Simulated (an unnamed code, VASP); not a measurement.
# One calculation of BaTiO3, two programs

```xyz
5
Lattice="3.9951 0.0000 0.0000 0.0000 2.8425 2.8480 0.0000 -2.8425 2.8480" Properties=species:S:1:pos:R:3 pbc="T T T"
Ba    0.0000    0.0000    0.1001
Ti    1.9976    0.0000    2.9253
O     0.0000    0.0000    2.8179
O     1.9976   -1.4004    4.2251
O     1.9976    1.4004    4.2251
```

Change from the starting cell: all Ba atoms moved +0.075 Å, as atom 1 along Cartesian [0 0 1].

Alike in both runs: task single point; functional r2SCAN; k mesh 6 × 6 × 6; occupations gaussian, width 0.05 eV; no spin polarisation; Hubbard terms Ti d U = 4.0 eV.

|  | VASP | unnamed code |
| --- | --- | --- |
| version | VASP 6.6.1 | unnamed code |
| potentials or method | VASP PAW PBE potentials, release 64 (Ba_sv, Ti_sv, O) | scalar-relativistic, plane waves, PAW |
| plane-wave cutoff (eV) | 520 | 500 |
| valence electrons in the cell | 40 | 40 |

The unnamed code gave:

* gap on the k mesh at the Fermi level (eV): 2.83
* least direct gap on the mesh (eV): 3.12
* pressure (GPa): 0.3
* traceless stress, the component that is largest in VASP (GPa): 0.23
* rms of the force components (eV/Å): 0.151

Estimate VASP's values.

gap on the k mesh at the Fermi level (eV): 2.84; least direct gap on the mesh (eV): 3.16; pressure (GPa): 4.2; traceless stress, the component that is largest in VASP (GPa): 0.21; rms of the force components (eV/Å): 0.228.

VASP's potentials were made for PBE, not for r2SCAN. The programs project onto different local orbitals, so the same U acts differently, and such runs can settle in different states. Atom by atom the forces differ by 0.191 eV/Å (rms over components).

Spin-orbit coupling is off throughout.

Run times:

|  | VASP | unnamed code |
| --- | --- | --- |
| wall time | not given | 53 s |
| run on | 1 core | 1 thread |
| processor | AMD EPYC 9755 | Intel Xeon at 2.5 GHz (Skylake/Cascade Lake) |
| launch command | `mpirun -np 1 vasp_std > vasp.out` | `dft run input.yaml --threads 1 --pin off --max-ram 2560MiB --backend cpu --events-out ev --progress --plain --runs-dir out` |

Each time is that of a single run on a shared host, so it is rough. A run may also have computed things that aren't shown. The unnamed code was a development build.
